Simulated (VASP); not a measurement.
GaN: single point with r2SCAN

The system is GaN.

```
Ga N
1.0
    -3.18000    0.00000    0.00000
    -1.59000   -2.75396    0.00000
    -1.27200    0.00000   10.33200
Ga N
4 4
Direct
  0.97083 0.33333 0.90625
  0.17083 0.33333 0.40625
  0.60417 0.66667 0.15625
  0.40417 0.66667 0.65625
  0.29583 0.33333 0.09375
  0.09583 0.33333 0.59375
  0.52917 0.66667 0.34375
  0.32917 0.66667 0.84375
```

```json
{"Program": "VASP 6.6.1", "Task": "single point", "Functional": "r2SCAN", "Potentials or basis": "VASP PAW PBE potentials, release 64 (Ga_d, N)", "Cutoff": "520 eV", "k mesh": "10 × 10 × 3", "Occupations": "gaussian, width 0.05 eV", "Spin": "no spin polarisation"}
```

```yaml
Pressure: 0.8 GPa
Largest_force: 1.260 eV/Å
Band_gap_on_the_k_mesh: 1.60 eV, direct
```

Forces in eV/Å, atoms in the order of the input:
```
Ga  -0.802  0.318  0.248
Ga   0.009 -0.006 -0.362
Ga   0.092 -0.476  0.357
Ga  -0.052 -0.076 -0.413
N    0.926  0.705 -0.482
N   -0.002 -0.028  0.317
N    0.045  0.059  0.399
N   -0.216 -0.496 -0.063
```

Stress tensor (GPa, compression positive):
```
-5.08  0.71  4.52
 0.71  1.87  1.88
 4.52  1.88  5.66
```

Levels at points of the mesh, in eV from the valence-band top:
| k point | band 32 | band 33 | band 34 | band 35 | band 36 | band 37 | band 38 | band 39 | band 40 | band 41 |
| --- | --- | --- | --- | --- | --- | --- | --- | --- | --- | --- |
| (0.00, 0.00, 0.00) | -0.67 | -0.60 | -0.37 | -0.25 | 0.00 | 1.60 | 4.04 | 4.44 | 4.65 | 8.17 |
| (0.50, 0.00, 0.00) | -2.57 | -2.49 | -2.10 | -1.53 | -1.01 | 3.38 | 4.84 | 5.24 | 5.35 | 5.88 |
| (0.50, 0.50, 0.00) | -2.51 | -2.27 | -2.11 | -1.42 | -0.83 | 3.03 | 4.38 | 5.25 | 5.83 | 6.82 |
| (0.00, 0.50, 0.00) | -2.53 | -2.25 | -1.82 | -1.66 | -1.40 | 3.06 | 4.58 | 5.27 | 5.59 | 6.27 |

It took 37 min on 1 thread of Intel Xeon 6975P-C, on a shared host, peak memory 0.54 GiB.

Caveat: the PAW data sets were made with another functional, which shifts forces and pressure a little. r2SCAN opens gaps a little over a GGA but as a rule still falls short of measured ones.
